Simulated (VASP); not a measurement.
# Ni (P6/mmm) in VASP: notebook

The runs below take Ni through single point, with LDA.

Program: VASP 6.6.1. These are calculated values, not measurements. Logs are shortened: lines on timing, memory, paths and dates and some standing lists are left out, and cuts for length are marked.

**1. The cell of the first run**

Symmetry: P6/mmm, No. 191, hexagonal system. Conventional cell: a = 3.888 Å, b = 3.888 Å, c = 2.336 Å, α = 90.00°, β = 90.00°, γ = 120.00°. Within 3.1 Å of Ni (site symmetry 6/mmm) lie 14 Ni at 2.34 to 2.53 Å. Ni (site symmetry -6m2) has 11 Ni at 2.24 to 2.53 Å within 3.0 Å.

This isn't the form of Ni at room conditions, which is fcc.

**2. Single point, LDA (10.19 Å³/atom)**

Contents of INCAR:

```
ALGO     = Normal         # electronic algorithm
EDIFF    = 1E-6           # SCF threshold, eV
ENCUT    = 520            # plane-wave cutoff, eV
ISIF     = 2              # what is computed and relaxed
ISMEAR   = -1             # smearing method
LASPH    = T              # aspherical terms in the spheres
LCHARG   = F              # write CHGCAR
LREAL    = F              # projectors in reciprocal space
LWAVE    = F              # write WAVECAR
NBANDS   = 22             # bands
NELM     = 60             # most SCF steps
PREC     = Accurate       # precision mode
SIGMA    = 0.1            # smearing width, eV
```

Contents of KPOINTS:

```
k-points
0
Gamma
  11 11 15
```

Contents of POSCAR:

```
Ni
1.0
    3.8876013078      0.0000000000      0.0000000000
   -1.9438006539      3.3667614924      0.0000000000
    0.0000000000      0.0000000000      2.3362586391
Ni
3
Direct
    1.0000000000      0.0000000000      0.0000000000
    0.3333333333      0.6666666667      0.5000000000
    0.6666666667      0.3333333333      0.5000000000
```

Potentials or basis: VASP PAW LDA potentials, release 64 (Ni).

Run with:

```bash
$ cat potpaw_LDA.64/Ni/POTCAR > POTCAR
$ mpirun -np 1 vasp_std > vasp.out
```

OUTCAR:

```text
EDIFF = 1E-6
   ENCUT = 520
   ISIF = 2
   ISMEAR = -1
   LASPH = T
   LREAL = F
   NELM = 60
   PREC = Accurate

 ion  position               nearest neighbor table
   1  0.000  0.000  0.000-   2 2.53   3 2.53   2 2.53   3 2.53   3 2.53   3 2.53   2 2.53   2 2.53
                             3 2.53   3 2.53   2 2.53   2 2.53
   2  0.333  0.667  0.500-   3 2.24   3 2.24   3 2.24   1 2.53   1 2.53   1 2.53   1 2.53   1 2.53
                             1 2.53
   3  0.667  0.333  0.500-   2 2.24   2 2.24   2 2.24   1 2.53   1 2.53   1 2.53   1 2.53   1 2.53
                             1 2.53

  LATTYP: Found a hexagonal cell.
 ALAT       =     3.8876013078
 C/A-ratio  =     0.6009511918

  Lattice vectors:

 A1 = (   3.8876013078,   0.0000000000,   0.0000000000)
 A2 = (  -1.9438006539,   3.3667614924,   0.0000000000)
 A3 = (   0.0000000000,   0.0000000000,   2.3362586391)

Analysis of symmetry for initial positions (statically):
=====================================================================
 Subroutine PRICEL returns:
 Original cell was already a primitive cell.

 Routine SETGRP: Setting up the symmetry group for a
 hexagonal supercell.

 Subroutine GETGRP returns: Found 24 space group operations
 (whereof 24 operations were pure point group operations)
 out of a pool of 24 trial point group operations.

The static configuration has the point symmetry D_6h.

Analysis of symmetry for dynamics (positions and initial velocities):
=====================================================================
 Subroutine PRICEL returns:
 Original cell was already a primitive cell.

 Routine SETGRP: Setting up the symmetry group for a
 hexagonal supercell.

 Subroutine GETGRP returns: Found 24 space group operations
 (whereof 24 operations were pure point group operations)
 out of a pool of 24 trial point group operations.

The dynamic configuration has the point symmetry D_6h.

 Subroutine INISYM returns: Found 24 space group operations
 (whereof 24 operations are pure point group operations),
 and found     1 'primitive' translations

----------------------------------------------------------------------------------------

                                     Primitive cell

  volume of cell :      30.5784

  direct lattice vectors                    reciprocal lattice vectors
     3.887601308  0.000000000  0.000000000     0.257228023  0.148510669  0.000000000
    -1.943800654  3.366761492  0.000000000     0.000000000  0.297021337  0.000000000
     0.000000000  0.000000000  2.336258639     0.000000000  0.000000000  0.428034800

  length of vectors
     3.887601308  3.887601308  2.336258639     0.297021337  0.297021337  0.428034800

  position of ions in fractional coordinates (direct lattice)
     0.000000000  0.000000000  0.000000000
     0.333333333  0.666666667  0.500000000
     0.666666667  0.333333333  0.500000000

  ion indices of the primitive-cell ions
   primitive index   ion index
                 1           1
                 2           2
                 3           3

----------------------------------------------------------------------------------------

 KPOINTS: k-points

Automatic generation of k-mesh.
 Grid dimensions read from file:
 generate k-points for:   11   11   15

 Generating k-lattice:

  Cartesian coordinates                     Fractional coordinates (reciprocal lattice)
     0.023384366  0.013500970  0.000000000     0.090909091  0.000000000  0.000000000
     0.000000000  0.027001940  0.000000000     0.000000000  0.090909091  0.000000000
     0.000000000  0.000000000  0.028535653     0.000000000  0.000000000  0.066666667

  Length of vectors
     0.027001940  0.027001940  0.028535653

  Shift w.r.t. Gamma in fractional coordinates (k-lattice)
     0.000000000  0.000000000  0.000000000

 Subroutine IBZKPT returns following result:
 ===========================================

 Found    128 irreducible k-points:

 Following reciprocal coordinates:
            Coordinates               Weight
  0.000000  0.000000  0.000000      1.000000
  0.090909 -0.000000  0.000000      6.000000
  0.181818 -0.000000  0.000000      6.000000
  0.272727 -0.000000  0.000000      6.000000
  0.363636  0.000000  0.000000      6.000000
  0.454545 -0.000000  0.000000      6.000000
[... 16 lines left out ...]
  0.090909  0.090909  0.066667     12.000000
  0.181818  0.090909  0.066667     24.000000
 [... further k-points ...]
   k-points           NKPTS =    128   k-points in BZ     NKDIM =    128   number of bands    NBANDS=     22
   number of dos      NEDOS =    301   number of ions     NIONS =      3
   total plane-waves  NPLWV =  16200
   dimension x,y,z NGX =    30 NGY =   30 NGZ =   18
   dimension x,y,z NGXF=    60 NGYF=   60 NGZF=   36
   ions per type =               3
   NGX,Y,Z   is equivalent  to a cutoff of  12.83, 12.83, 12.81 a.u.
   NGXF,Y,Z  is equivalent  to a cutoff of  25.66, 25.66, 25.62 a.u.
 SYSTEM =  unknown system
   PREC   = accura    normal or accurate (medium, high low for compatibility)
   ISTART =      0    job   : 0-new  1-cont  2-samecut
   ICHARG =      2    charge: 1-file 2-atom 10-const
   ISPIN  =      1    spin polarized calculation?
   LNONCOLLINEAR =      F non collinear calculations
   LSORBIT =      F    spin-orbit coupling
   LASPH  =      T    aspherical Exc in radial PAW
   ENCUT  =  520.0 eV  38.22 Ry    6.18 a.u.   7.23  7.23  4.34*2*pi/ulx,y,z
   NELM   =     60;   NELMIN=  2; NELMDL= -5     # of ELM steps
   EDIFF  = 0.1E-05   stopping-criterion for ELM
   LREAL  =      F    real-space projection
   EDIFFG = 0.1E-04   stopping-criterion for IOM
   NSW    =      0    number of steps for IOM
   IBRION =     -1    ionic relax: 0-MD 1-quasi-New 2-CG
   NFREE  =      0    steps in history (QN), initial steepest desc. (CG)
   ISIF   =      2    stress and relaxation
   ISYM   =      2    0-nonsym 1-usesym 2-fastsym
   POTIM  = 0.5000    time-step for ionic-motion
   TEBEG  =    0.0;   TEEND  =   0.0 temperature during run
   PSTRESS=    0.0 pullay stress
   NELECT =      30.0000    total number of electrons
   NUPDOWN=      -1.0000    fix difference up-down
   EMIN   =  10.00;   EMAX   =-10.00  energy-range for DOS
   EFERMI =   0.00;   METHOD = LEGACY
   ISMEAR =    -1;   SIGMA  =   0.10  broadening in eV -4-tet -1-fermi 0-gaus
   EFERMI_NEDOS =   21; number of points for ismear=-14 and -15
   IALGO  =     38    algorithm
   IMIX   =      4    mixing-type and parameters
     AMIX     =   0.40;   BMIX     =  1.00
     AMIX_MAG =   1.60;   BMIX_MAG =  1.00
  volume/ion in A,a.u.               =      10.19        68.78
  Fermi-wavevector in a.u.,A,eV,Ry     =   1.626710  3.074037 36.003558  2.646187
  Thomas-Fermi vector in A             =   2.719625
   LORBIT       =      0    0 simple, 1 ext, 2 COOP (PROOUT), +10 PAW based schemes
   GGA     = CA    functional components
   LHFCALC =     F    Hartree Fock is set to
   AEXX    =    0.0000 exact exchange contribution
   IVDW    =     0    specifies the selected vdW correction
   LEPSILON=     F    determine dielectric tensor
   LRPA    =     F    only Hartree local field effects (RPA)
 non-spin polarized calculation
  energy-cutoff  :      520.00
  volume of cell :       30.58
 maximum number of plane-waves:       855
 NGX is ok and might be reduce to    30
   NGX = 15   NGY = 15   NGZ =  9

 number of electron      30.0000023 magnetization

 Free energy of the ion-electron system (eV)
  ---------------------------------------------------
  ext. energy  EPLUGINS =         0.00000000
  ---------------------------------------------------
  free energy    TOTEN  =       -19.40389532 eV

  energy without entropy =      -19.16182699  energy(sigma->0) =      -19.28286115

 E-fermi :   9.8874     XC(G=0): -13.9929

 val. band max:        9.8855128225   @ k =   0.1818   0.0909   0.0667
 cond. band min:       9.8873683908   @ k =   0.4545   0.0909   0.2667
 fundamental gap:      0.0018555683
 Fermi energy:         9.8873547553

 k-point     1 :       0.0000    0.0000    0.0000
  band No.  band energies     occupation
      1       0.5802      2.00000
      2       5.6163      2.00000
      3       6.8845      2.00000
      4       6.8845      2.00000
      5       6.8972      2.00000
      6       6.8972      2.00000
[... 14 lines left out ...]
     21      19.0263      0.00000
     22      19.1353      0.00000

 k-point     2 :       0.0909   -0.0000    0.0000
  band No.  band energies     occupation
      1       0.6989      2.00000
      2       5.6252      2.00000
      3       6.5364      2.00000
      4       6.7070      2.00000
      5       6.8574      2.00000
      6       7.1817      2.00000
[... 14 lines left out ...]
     21      19.6028      0.00000
     22      20.0577      0.00000

 k-point     3 :       0.1818   -0.0000    0.0000
  band No.  band energies     occupation
      1       1.0501      2.00000
      2       5.5991      2.00000
      3       6.1648      2.00000
      4       6.6030      2.00000
      5       6.6282      2.00000
      6       7.2370      2.00000
[... 14 lines left out ...]
     21      20.7172      0.00000
     22      22.2590      0.00000

 k-point     4 :       0.2727   -0.0000    0.0000
  band No.  band energies     occupation
      1       1.6184      2.00000
      2       5.3993      2.00000
      3       5.8198      2.00000
      4       6.3936      2.00000
      5       6.6387      2.00000
      6       7.1699      2.00000
[... 14 lines left out ...]
     21      22.2127      0.00000
     22      24.7737      0.00000

 k-point     5 :       0.3636    0.0000    0.0000
  band No.  band energies     occupation
      1       2.3740      2.00000
      2       5.0090      2.00000
      3       5.3176      2.00000
      4       6.4565      2.00000
      5       6.7111      2.00000
      6       7.0297      2.00000
[... 417 lines left out ...]
 k-point    22 :       0.4545   -0.0000    0.0667
  band No.  band energies     occupation
      1       3.3746      2.00000
      2       4.3083      2.00000
      3       5.1712      2.00000
      4       6.6780      2.00000
      5       6.7893      2.00000
      6       6.8983      2.00000
[... 14 lines left out ...]
     21      26.1776      0.00000
     22      27.4617      0.00000

 k-point    23 :       0.0909    0.0909    0.0667
  band No.  band energies     occupation
      1       1.0635      2.00000
      2       5.7051      2.00000
      3       6.3234      2.00000
      4       6.4138      2.00000
      5       6.9698      2.00000
      6       7.1279      2.00000
[... 14 lines left out ...]
     21      21.2528      0.00000
     22      21.3077      0.00000

 k-point    24 :       0.1818    0.0909    0.0667
  band No.  band energies     occupation
      1       1.5197      2.00000
      2       5.5822      2.00000
      3       5.9927      2.00000
      4       6.3284      2.00000
      5       6.8575      2.00000
      6       7.2502      2.00000
[... 14 lines left out ...]
     21      22.7465      0.00000
     22      23.7024      0.00000

 [... further k-points ...]
[... 5 lines left out ...]
  --------------------------------------------------------------------------------------
  -------------------------------------------------------------------------------------
  Total       -0.0063885     -0.0063885     -0.0751719      0.0000000      0.0000000      0.0000000
  in kB       -0.3347304     -0.3347304     -3.9386824      0.0000000      0.0000000      0.0000000
  external PRESSURE =      -1.5360477 kB  Pullay stress =       0.0000000 kB

 VOLUME and BASIS-vectors are now :
 -----------------------------------------------------------------------------
  energy-cutoff  :      520.00
  volume of cell :       30.58
      direct lattice vectors                 reciprocal lattice vectors
     3.887601308  0.000000000  0.000000000     0.257228023  0.148510669  0.000000000
    -1.943800654  3.366761492  0.000000000     0.000000000  0.297021337  0.000000000
     0.000000000  0.000000000  2.336258639     0.000000000  0.000000000  0.428034800

 POSITION                                       TOTAL-FORCE (eV/Angst)
 -----------------------------------------------------------------------------------
      0.00000      0.00000      0.00000         0.000000      0.000000      0.000000
     -0.00000      2.24451      1.16813        -0.000000      0.000000      0.000000
      1.94380      1.12225      1.16813         0.000000      0.000000     -0.000000
 -----------------------------------------------------------------------------------
    total drift:                               -0.000000      0.000000      0.000000

  FREE ENERGIE OF THE ION-ELECTRON SYSTEM (eV)
  ---------------------------------------------------
  free  energy   TOTEN  =       -19.4038953174 eV

  energy  without entropy=      -19.1618269889  energy(sigma->0) =      -19.28286115
```

It took 2.4 min on 1 thread of Intel Xeon 8259CL, shared host; peak memory 0.18 GiB.

Results:

| Property | Result |
| --- | --- |
| Free energy | -19.4039 eV |
| Pressure | -0.2 GPa |
| Band gap on the k mesh | zero (bands 15 and 16 overlap by 0.62 eV) |

Stress tensor (GPa, compression positive):
```
-0.03  0.00  0.00
 0.00 -0.03  0.00
 0.00  0.00 -0.39
```

Caveat: the run has no spin polarisation. Spin polarisation is off, so any magnetic state and its effect on volume and gap are missing.

**3. Single point, LDA (10.60 Å³/atom)**

This run uses another cell than the first one, of 10.60 Å³/atom.

Contents of INCAR:

```
  ALGO = Normal
  EDIFF = 1E-6
  ENCUT = 520
  GGA = CA
  ISIF = 2
  ISMEAR = -1
  LASPH = True
  LCHARG = False
  LREAL = False
  LWAVE = False
  NBANDS = 22
  NELM = 60
  PREC = Accurate
  SIGMA = 0.1
```

KPOINTS is that of step 2.

Contents of POSCAR:

```
Ni
1.0
    3.9387598233      0.0000000000      0.0000000000
   -1.9693799117      3.4110660664      0.0000000000
    0.0000000000      0.0000000000      2.3670024099
Ni
3
Direct
    1.0000000000      0.0000000000      0.0000000000
    0.3333333333      0.6666666667      0.5000000000
    0.6666666667      0.3333333333      0.5000000000
```

Potentials or basis: VASP PAW LDA potentials, release 64 (Ni).

Run with:

```bash
$ cat potpaw_LDA.64/Ni/POTCAR > POTCAR
$ mpirun -np 1 vasp_std > vasp.out
```

It took 2.3 min on 1 thread of Intel Xeon 8259CL, shared host; peak memory 0.18 GiB.

Results (log left out):

| Quantity | Value |
| --- | --- |
| Free energy | -19.3688 eV |
| Pressure | -8.8 GPa |
| Band gap on the k mesh | zero (bands 15 and 16 overlap by 0.56 eV) |

Levels at points of the mesh, in eV from the Fermi level:
```tsv
k point	band 12	band 13	band 14	band 15	band 16	band 17	band 18	band 19	band 20	band 21
(0.00, 0.00, 0.00)	-1.08	-1.03	-1.03	0.09	0.09	6.47	6.47	6.49	6.49	8.77
```

Caveat: the cell stands under tension; the run has no spin polarisation.

**4. Single point, LDA (11.01 Å³/atom)**

This run uses another cell than the first one, of 11.01 Å³/atom.

Contents of INCAR:

```
  PREC = Accurate
  ENCUT = 520
  EDIFF = 1E-6
  ISMEAR = -1
  SIGMA = 0.1
  LREAL = False
  LASPH = True
  NELM = 80
  ALGO = Normal
  ISIF = 2
  LWAVE = False
  LCHARG = True
  GGA = CA
  LELF = True
  LVHAR = True
  NBANDS = 22
```

Contents of KPOINTS:

```
regular mesh
0
Gamma
  11 11 15
```

Contents of POSCAR:

```
Ni
1.0
    3.9886228360      0.0000000000      0.0000000000
   -1.9943114180      3.4542487021      0.0000000000
    0.0000000000      0.0000000000      2.3969676468
Ni
3
Direct
    1.0000000000      0.0000000000      0.0000000000
    0.3333333333      0.6666666667      0.5000000000
    0.6666666667      0.3333333333      0.5000000000
```

Run with:

```bash
$ cat potpaw_LDA.64/Ni/POTCAR > POTCAR
$ mpirun -np 1 vasp_std > vasp.out
```

Wall time 2.4 min (1 thread of Intel Xeon 8259CL, shared host); peak memory 0.19 GiB.

The run converged. Its results:

```
Free energy            : -19.2751 eV
Pressure               : -15.6 GPa
Band gap on the k mesh : zero (bands 15 and 16 overlap by 0.53 eV)
```

Stress tensor (GPa, compression positive):
```
-15.69   0.00   0.00
  0.00 -15.69   0.00
  0.00   0.00 -15.43
```

Levels at points of the mesh, in eV from the Fermi level:
```tsv
k point	band 13	band 14	band 15	band 16	band 17	band 18	band 19	band 20
(0.00, 0.00, 0.00)	-0.97	-0.97	0.08	0.08	6.30	6.30	6.31	6.31
```

Caveat: the cell stands under tension; the run has no spin polarisation. Spin polarisation is off, so any magnetic state and its effect on volume and gap are missing.

**5. Summary**

```tsv
cell	gap on the mesh (eV)	pressure (GPa)
a = 3.888, b = 3.888, c = 2.336 Å, angles 90.0, 90.0, 120.0°, 3 atoms	none	-0.2
a = 3.939, b = 3.939, c = 2.367 Å, angles 90.0, 90.0, 120.0°, 3 atoms	none	-8.8
a = 3.989, b = 3.989, c = 2.397 Å, angles 90.0, 90.0, 120.0°, 3 atoms	none	-15.6
```

Alike in all rows: task single point; level LDA; potentials or basis VASP PAW LDA potentials, release 64 (Ni); no spin polarisation; k mesh 11 × 11 × 15; cutoff (eV) 520; smearing fermi-dirac 0.1 eV.

Caveats: the run has no spin polarisation; the cell stands under tension (at least some runs).

Absolute energies hang on the potentials; compare differences alone.
